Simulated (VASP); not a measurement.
# SbAsN2 (P4/mmm) in VASP: notebook, part 2 of 2

VASP 6.6.1. The steps go on from the part before.

### 3 Single point, PBE

This run uses another cell than the first one, of 13.00 Å³/atom.

The input, INCAR:

```
ALGO     = Normal         # electronic algorithm
EDIFF    = 1E-6           # SCF threshold, eV
ENCUT    = 600            # plane-wave cutoff, eV
GGA      = PE             # functional
GGA_COMPAT= False        
ISIF     = 2              # what is computed and relaxed
ISMEAR   = 0              # smearing method
LASPH    = True           # aspherical terms in the spheres
LCHARG   = False          # write CHGCAR
LREAL    = False          # projectors in reciprocal space
LWAVE    = False          # write WAVECAR
NBANDS   = 18             # bands
NELM     = 120            # most SCF steps
PREC     = Accurate       # precision mode
SIGMA    = 0.1            # smearing width, eV
```

The input, KPOINTS:

```
k-points
0
Gamma
  12 12 16
```

The input, POSCAR:

```
SbAsN2
1.0
    4.1773662494      0.0000000000      0.0000000000
    0.0000000000      4.1773662494      0.0000000000
    0.0000000000      0.0000000000      2.9790856966
Sb As N
1 1 2
Direct
    0.0000000000      0.0000000000      0.0000000000
    0.5000000000      0.5000000000      0.0000000000
    0.5000000000      0.0000000000      0.5000000000
    0.0000000000      0.5000000000      0.5000000000
```

Potentials or basis: VASP PAW PBE potentials, release 64 (Sb, As, N).

On the command line:

```sh
$ cat potpaw_PBE.64/Sb/POTCAR potpaw_PBE.64/As/POTCAR potpaw_PBE.64/N/POTCAR > POTCAR
$ mpirun -np 1 vasp_std > vasp.out
```

OUTCAR:

```text
EDIFF = 1E-6
   ENCUT = 600
   GGA = PE
   ISIF = 2
   ISMEAR = 0
   LASPH = True
   LREAL = False
   NELM = 120
   PREC = Accurate

 ion  position               nearest neighbor table
   1  0.000  0.000  0.000-   3 2.57   4 2.57   3 2.57   4 2.57   4 2.57   4 2.57   3 2.57   3 2.57
                             2 2.95   2 2.95   2 2.95   2 2.95
   2  0.500  0.500  0.000-   1 2.95   1 2.95   1 2.95   1 2.95
   3  0.500  0.000  0.500-   1 2.57   1 2.57   1 2.57   1 2.57
   4  0.000  0.500  0.500-   1 2.57   1 2.57   1 2.57   1 2.57

  LATTYP: Found a simple tetragonal cell.
 ALAT       =     4.1773662494
 C/A-ratio  =     0.7131492713

  Lattice vectors:

 A1 = (   4.1773662494,   0.0000000000,   0.0000000000)
 A2 = (   0.0000000000,   4.1773662494,   0.0000000000)
 A3 = (   0.0000000000,   0.0000000000,   2.9790856966)

Analysis of symmetry for initial positions (statically):
=====================================================================
 Subroutine PRICEL returns:
 Original cell was already a primitive cell.

 Routine SETGRP: Setting up the symmetry group for a
 simple tetragonal supercell.

 Subroutine GETGRP returns: Found 16 space group operations
 (whereof 16 operations were pure point group operations)
 out of a pool of 16 trial point group operations.

The static configuration has the point symmetry D_4h.

Analysis of symmetry for dynamics (positions and initial velocities):
=====================================================================
 Subroutine PRICEL returns:
 Original cell was already a primitive cell.

 Routine SETGRP: Setting up the symmetry group for a
 simple tetragonal supercell.

 Subroutine GETGRP returns: Found 16 space group operations
 (whereof 16 operations were pure point group operations)
 out of a pool of 16 trial point group operations.

The dynamic configuration has the point symmetry D_4h.

[... 120 lines left out ...]
   IMIX   =      4    mixing-type and parameters
     AMIX     =   0.40;   BMIX     =  1.00
     AMIX_MAG =   1.60;   BMIX_MAG =  1.00
  volume/ion in A,a.u.               =      13.00        87.71
  Fermi-wavevector in a.u.,A,eV,Ry     =   1.190663  2.250026 19.288680  1.417678
  Thomas-Fermi vector in A             =   2.326742
   LORBIT       =      0    0 simple, 1 ext, 2 COOP (PROOUT), +10 PAW based schemes
   GGA     = PE    functional components
   LHFCALC =     F    Hartree Fock is set to
   AEXX    =    0.0000 exact exchange contribution
   IVDW    =     0    specifies the selected vdW correction
   LEPSILON=     F    determine dielectric tensor
   LRPA    =     F    only Hartree local field effects (RPA)
 non-spin polarized calculation
 Gauss-broadening in eV      SIGMA  =   0.10
  energy-cutoff  :      600.00
  volume of cell :       51.99
 maximum number of plane-waves:      1780
 NGX is ok and might be reduce to    36
   NGX = 17   NGY = 17   NGZ = 11

 number of electron      20.0000000 magnetization

 Free energy of the ion-electron system (eV)
  ---------------------------------------------------
  ext. energy  EPLUGINS =         0.00000000
  ---------------------------------------------------
  free energy    TOTEN  =       -19.38304764 eV

  energy without entropy =      -19.37387303  energy(sigma->0) =      -19.37846033

 E-fermi :   8.7340     XC(G=0): -11.7200

 val. band max:        8.7275893034   @ k =   0.2500   0.0833   0.4375
 cond. band min:       8.7408490858   @ k =   0.1667   0.0000   0.3125
 fundamental gap:      0.0132597823
 Fermi energy:         8.7339813477

 k-point     1 :       0.0000    0.0000    0.0000
  band No.  band energies     occupation
      1      -8.4282      2.00000
      2      -4.2423      2.00000
      3      -0.4111      2.00000
      4       1.7893      2.00000
      5       1.7893      2.00000
      6       1.9485      2.00000
[... 481 lines left out ...]
      5       5.7415      2.00000
      6       6.5838      2.00000
[... 10 lines left out ...]
     17      17.2622      0.00000
     18      19.1873      0.00000

 [... further k-points ...]

------------------------ aborting loop because EDIFF is reached ----------------------------------------

  FORCE on cell =-STRESS in cart. coord.  units (eV):
  Direction    XX          YY          ZZ          XY          YZ          ZX
  --------------------------------------------------------------------------------------
  -------------------------------------------------------------------------------------
  Total       -0.2177605     -0.2177605     -0.2030052      0.0000000      0.0000000      0.0000000
  in kB       -6.7112230     -6.7112230     -6.2564749      0.0000000      0.0000000      0.0000000
  external PRESSURE =      -6.5596403 kB  Pullay stress =       0.0000000 kB

 VOLUME and BASIS-vectors are now :
 -----------------------------------------------------------------------------
  energy-cutoff  :      600.00
  volume of cell :       51.99
      direct lattice vectors                 reciprocal lattice vectors
     4.177366249  0.000000000  0.000000000     0.239385283  0.000000000  0.000000000
     0.000000000  4.177366249  0.000000000     0.000000000  0.239385283  0.000000000
     0.000000000  0.000000000  2.979085697     0.000000000  0.000000000  0.335673459

 POSITION                                       TOTAL-FORCE (eV/Angst)
 -----------------------------------------------------------------------------------
      0.00000      0.00000      0.00000         0.000000      0.000000      0.000000
      2.08868      2.08868      0.00000         0.000000      0.000000      0.000000
      2.08868      0.00000      1.48954         0.000000      0.000000      0.000000
      0.00000      2.08868      1.48954         0.000000      0.000000      0.000000
 -----------------------------------------------------------------------------------
    total drift:                                0.000000      0.000000      0.000000

  FREE ENERGIE OF THE ION-ELECTRON SYSTEM (eV)
  ---------------------------------------------------
  free  energy   TOTEN  =       -19.3830476406 eV

  energy  without entropy=      -19.3738730282  energy(sigma->0) =      -19.37846033
```

It used 150 s of CPU time on 1 thread of Intel Xeon 8481C, on a shared host.

What came out:

| Item | Value |
| --- | --- |
| Free energy | -19.3830 eV |
| Pressure | -0.7 GPa |
| Band gap on the k mesh | zero (bands 10 and 11 overlap by 2.21 eV) |

Caveat: spin-orbit coupling is left out, which moves the levels of the heavy elements.

The gap in the log of VASP goes by the Fermi energy; the results here count the filled bands.